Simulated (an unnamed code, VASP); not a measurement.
## Two plane-wave programs on Cu

```xyz
16
Lattice="5.0394 0.0000 0.0000 0.0000 5.0394 0.0000 0.0000 0.0000 23.3451" Properties=species:S:1:pos:R:3 pbc="T T T"
Cu    1.2598    1.2598    8.0000
Cu    1.2598    3.7795    8.0000
Cu    3.7795    1.2598    8.0000
Cu    3.7795    3.7795    8.0000
Cu    2.5197    2.5197    9.7817
Cu    2.5197    0.0000    9.7817
Cu    0.0000    2.5197    9.7817
Cu    0.0000    0.0000    9.7817
Cu    3.7931    3.7906   11.6001
Cu    3.7923    1.2470   11.6086
Cu    1.2472    3.7921   11.5990
Cu    1.2488    1.2462   11.6000
Cu   -0.0026    0.0027   13.4830
Cu    0.0106    2.5270   13.3401
Cu    2.5118   -0.0106   13.3406
Cu    2.5217    2.5178   13.3311
```

Alike in both runs: task single point; functional PBE; dispersion D3(BJ); k mesh 4 × 4 × 1; occupations gaussian, width 0.1 eV; no spin polarisation.

|  | VASP | unnamed code |
| --- | --- | --- |
| version | VASP 6.6.1 | unnamed code |
| potentials or method | VASP PAW PBE potentials, release 64 (Cu) | scalar-relativistic, plane waves, PAW |
| plane-wave cutoff (eV) | 520 | 420 |
| valence electrons in the cell | 176 | 304 |

The unnamed code gave:

| Item | Value |
| --- | --- |
| gap on the k mesh at the Fermi level (eV) | none |
| rms of the force components (eV/Å) | 0.081 |
| work function, face that differs most (eV) | 4.53 |

Q: What did VASP give for the same quantities?

A: gap on the k mesh at the Fermi level (eV): none; rms of the force components (eV/Å): 0.080; work function, face that differs most (eV): 4.50.

Atom by atom the forces differ by 0.009 eV/Å (rms over components). A gap of «none» marks a metal or a gap that the smearing closes. VASP's potentials hold 176 valence electrons a cell and the unnamed code's 304, so a difference there can come from the potentials and not from the codes.

Run times:

- unnamed code: 21 s of wall time on 8 threads of an AMD EPYC 7R43 (Zen 3), started by `dft run input.yaml --threads 8 --pin off --max-ram 20480MiB --backend cpu --events-out ev --progress --plain --runs-dir out`.

Each run was timed once on a host shared with other jobs, which can slow it. A run may also have computed things that aren't shown. The unnamed code was a development build.
